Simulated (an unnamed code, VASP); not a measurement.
# Yb in VASP and in the unnamed code

The input INCAR:

```
SYSTEM = Yb
PREC = Accurate ; ENCUT = 520
EDIFF = 1E-6 ; ISMEAR = -1
SIGMA = 0.05 ; LREAL = .False.
LASPH = .True. ; NELM = 150
ALGO = Fast ; ISIF = 2
LWAVE = .False. ; LCHARG = .False.
ISPIN = 2 ; MAGMOM = 1
LORBIT = 11 ; LMAXMIX = 6
GGA = PE ; NBANDS = 22
```

The input KPOINTS:

```
regular mesh
0
Gamma
  8 8 8
  0 0 0
```

POSCAR

```
Yb
1.0
    0.0000000000      2.7791975606      2.7791975606
    2.7791975606      0.0000000000      2.7791975606
    2.7791975606      2.7791975606      0.0000000000
Yb
1
Direct
    0.0000000000      0.0000000000      0.0000000000
```

File input.yaml:

```yaml
crystal:
  lattice:
    - [0.0, 2.7791975606, 2.7791975606]
    - [2.7791975606, 0.0, 2.7791975606]
    - [2.7791975606, 2.7791975606, 0.0]
  atoms:
    - { symbol: Yb, position: [0.0, 0.0, 0.0], spin: 1.0 }
hamiltonian:
  xc: pbe
  pseudopotentials: { kind: paw }
magnetization:
  spin_polarized: true
kpoints:
  mp_grid: { grid: [8, 8, 8] }
scf:
  occupations: { method: fermi_dirac, width: 0.05 }
output:
  forces: true
  stress: true
  eigenvalues: true
```

Alike in both runs: task single point; functional PBE; k mesh 8 × 8 × 8; occupations fermi-dirac, width 0.05 eV; collinear spin.

|  | VASP | unnamed code |
| --- | --- | --- |
| version | VASP 6.6.1 | unnamed code |
| potentials or method | VASP PAW PBE potentials, release 64 (Yb) | unnamed-code PAW |
| plane-wave cutoff (eV) | 520 | 420 |
| valence electrons in the cell | 24 | 24 |

```csv
,VASP,unnamed code,unnamed code less VASP
gap on the k mesh at the Fermi level (eV),none,none,-
pressure (GPa),-3.9,-2.5,+1.35
net moment per atom (μB),0.00,0.00,-0.001
```

A gap of «none» marks a metal or a gap that the smearing closes.

Spin-orbit coupling is off throughout.

How long it took:

- unnamed code: 5 s of wall time on 1 thread of an Arm Neoverse V1, started by `dft run input.yaml --threads 1 --pin off --max-ram 2560MiB --backend cpu --events-out ev --progress --plain --runs-dir out`.

Each run was timed once on a shared host, so it is rough. A run may also have computed things that aren't shown. The unnamed code was a development build. These times show the scale of the cost.
